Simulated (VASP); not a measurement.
Be3ZnSe4:

```
Be Zn Se
1.0
     3.69000    0.00000    0.00000
     0.00000    3.69000    0.00000
     0.00000    0.00000   10.44000
Be Zn Se
3 1 4
Direct
  0.50000 0.50000 0.75000
  0.00000 0.00000 0.50000
  0.50000 0.50000 0.25000
  0.00000 0.00000 0.00000
  0.00000 0.50000 0.86500
  0.50000 0.00000 0.62500
  0.50000 0.00000 0.13500
  0.00000 0.50000 0.37500
```

```yaml
Program: VASP 6.6.1
Task: relaxation of cell and atoms
Functional: PBE
Potentials_or_basis: VASP PAW PBE potentials, release 64 (Be, Zn, Se)
Cutoff: 600 eV
k_mesh: 3 × 3 × 2
Occupations: gaussian, width 0.15 eV
Spin: no spin polarisation
```

At the start: pressure 6.0 GPa; volume 17.77 Å³/atom.

Q: Where does the relaxation end?

A: Over 7 steps the energy falls by 46.4 meV/atom and the volume is 19.05 Å³/atom (+7.2 %); space group P-4m2 (No. 115, to 0.1 Å) before and after.

The path:
| step | energy change (eV) | largest force (eV/Å) | pressure (GPa) | volume (Å³) |
| --- | --- | --- | --- | --- |
| 1 | 0.0000 | 1.0660 | 5.99 | 142.15 |
| 2 | -0.2617 | 0.4481 | -1.66 | 156.26 |
| 3 | -0.2687 | 0.4574 | -0.72 | 154.11 |
| 4 | -0.3088 | 0.3662 | -0.46 | 153.25 |
| 5 | -0.3593 | 0.2684 | 0.47 | 150.70 |
| 6 | -0.3710 | 0.0803 | -0.20 | 152.11 |
| 7 | -0.3713 | 0.0432 | -0.33 | 152.39 |

Final structure:
```cif
data_structure
_symmetry_space_group_name_H-M 'P 1'
_symmetry_Int_Tables_number 1
_cell_length_a 3.8127
_cell_length_b 3.8127
_cell_length_c 10.4829
_cell_angle_alpha 90.000
_cell_angle_beta 90.000
_cell_angle_gamma 90.000
_cell_volume 152.39
loop_
_atom_site_label
_atom_site_type_symbol
_atom_site_fract_x
_atom_site_fract_y
_atom_site_fract_z
_atom_site_occupancy
Be1 Be 0.50000 0.50000 0.73719 1
Be2 Be 0.00000 0.00000 0.50000 1
Be3 Be 0.50000 0.50000 0.26281 1
Zn1 Zn 0.00000 0.00000 0.00000 1
Se1 Se 0.00000 0.50000 0.85277 1
Se2 Se 0.50000 0.00000 0.61868 1
Se3 Se 0.50000 0.00000 0.14723 1
Se4 Se 0.00000 0.50000 0.38132 1
```

Caveat: the k points lie up to 0.55 Å⁻¹ apart in the final cell; the relaxation stopped at a loose force limit of 0.08 eV/Å, so its end isn't a converged minimum.

Cost: the PBE cell relaxation behind this (8 atoms in its input) took 4.9 min of wall time on one MPI rank of Intel Xeon (Emerald Rapids). Command: `mpirun -np 1 vasp_std > vasp.out`. The host was shared, so the time is rough.
